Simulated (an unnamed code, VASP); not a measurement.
## One calculation of ZrO2, two programs

The input POSCAR:

```
ZrO2
1.0
    5.2834025400      0.0000000000      0.0000000000
    0.0000000000      5.0746664800      0.0000000000
    0.0000000000      0.0000000000      5.1011080300
Zr O
4 8
Direct
    0.0302740600      0.7335374500      0.7490553700
    0.5302740600      0.2664625500      0.7490553700
    0.9697259400      0.2664625500      0.2490553700
    0.4697259400      0.7335374500      0.2490553700
    0.2298769000      0.4632981100      0.5008350400
    0.3650308500      0.9326396500      0.6061105800
    0.8650308500      0.0673603500      0.6061105800
    0.7298769000      0.5367018900      0.5008350400
    0.1349691500      0.9326396500      0.1061105800
    0.7701231000      0.5367018900      0.0008350400
    0.6349691500      0.0673603500      0.1061105800
    0.2701231000      0.4632981100      0.0008350400
```

The input INCAR.step1:

```
SYSTEM = ZrO2
PREC = Accurate
ENCUT = 520
ISMEAR = -1
SIGMA = 0.02
LREAL = .FALSE.
LASPH = .TRUE.
NELM = 100
NBANDS = 60
GGA = PE
ALGO = Normal
EDIFF = 1E-4
LWAVE = .TRUE.
LCHARG = .FALSE.
```

INCAR.step2

```
SYSTEM = ZrO2
PREC = Accurate
ENCUT = 520
EDIFF = 1E-8
ISMEAR = -1
SIGMA = 0.02
LREAL = .FALSE.
LASPH = .TRUE.
NELM = 100
ALGO = Normal
ISIF = 2
LWAVE = .FALSE.
LCHARG = .FALSE.
METAGGA = R2SCAN
LMIXTAU = .TRUE.
LEFG = .TRUE.
NBANDS = 60
ISTART = 1
```

KPOINTS

```
regular mesh
0
G
  4 4 4
  0 0 0
```

Input for the unnamed code:

```yaml
crystal:
  lattice:
    - [5.28340254, 0.0, 0.0]
    - [0.0, 5.07466648, 0.0]
    - [0.0, 0.0, 5.10110803]
  atoms:
    - { symbol: Zr, position: [0.03027406, 0.73353745, 0.74905537] }
    - { symbol: Zr, position: [0.53027406, 0.26646255, 0.74905537] }
    - { symbol: Zr, position: [0.96972594, 0.26646255, 0.24905537] }
    - { symbol: Zr, position: [0.46972594, 0.73353745, 0.24905537] }
    - { symbol: O, position: [0.2298769, 0.46329811, 0.50083504] }
    - { symbol: O, position: [0.36503085, 0.93263965, 0.60611058] }
    - { symbol: O, position: [0.86503085, 0.06736035, 0.60611058] }
    - { symbol: O, position: [0.7298769, 0.53670189, 0.50083504] }
    - { symbol: O, position: [0.13496915, 0.93263965, 0.10611058] }
    - { symbol: O, position: [0.7701231, 0.53670189, 0.00083504] }
    - { symbol: O, position: [0.63496915, 0.06736035, 0.10611058] }
    - { symbol: O, position: [0.2701231, 0.46329811, 0.00083504] }
kpoints:
  mp_grid: { grid: [4, 4, 4] }
scf:
  occupations: { method: fermi_dirac, width: 0.02 }
hamiltonian:
  xc: r2scan
  pseudopotentials: { kind: paw }
output:
  forces: true
  stress: true
  populations: true
  efg:
    quadrupole_moments_barn: { Zr: -0.176, O: -0.02558 }
    contact_densities: true
```

Alike in both runs: task electric field gradients; functional r2SCAN; k mesh 4 × 4 × 4; occupations fermi-dirac, width 0.02 eV; no spin polarisation.

|  | VASP | unnamed code |
| --- | --- | --- |
| version | VASP 6.6.1 | unnamed code |
| potentials or method | VASP PAW PBE potentials, release 64 (Zr_sv, O) | plane-wave PAW, scalar-relativistic |
| plane-wave cutoff (eV) | 520 | 500 |
| valence electrons in the cell | 96 | 96 |

```tsv
	VASP	unnamed code	unnamed code less VASP
gap on the k mesh at the Fermi level (eV)	4.39	4.40	+0.013
pressure (GPa)	0.3	-0.1	-0.39
traceless stress, the component that is largest in VASP (GPa)	-0.08	-0.04	+0.037
rms of the force components (eV/Å)	0.008	0.014	+0.0055
size of Vzz on the site where it differs most (V/Å²)	24.1	25.7	+1.55
```

VASP's potentials were made for PBE, not for r2SCAN. Atom by atom the forces differ by 0.010 eV/Å (rms over components). With one functional, cell and mesh, what is left measures potentials, basis and numerics.

Run times:

|  | unnamed code | VASP |
| --- | --- | --- |
| wall time | 62 s | not given |
| run on | 1 thread | 1 core |
| processor | Arm Neoverse V1 | Intel Xeon 6975P-C (Granite Rapids) |
| launch command | `dft run input.yaml --threads 1 --pin off --max-ram 2560MiB --backend cpu --events-out ev --progress --plain --runs-dir out` | `mpirun -np 1 vasp_std > vasp.out` |

Each run was timed once on a shared host, so it is rough. A run may also have computed things that aren't shown. The unnamed code was a development build.
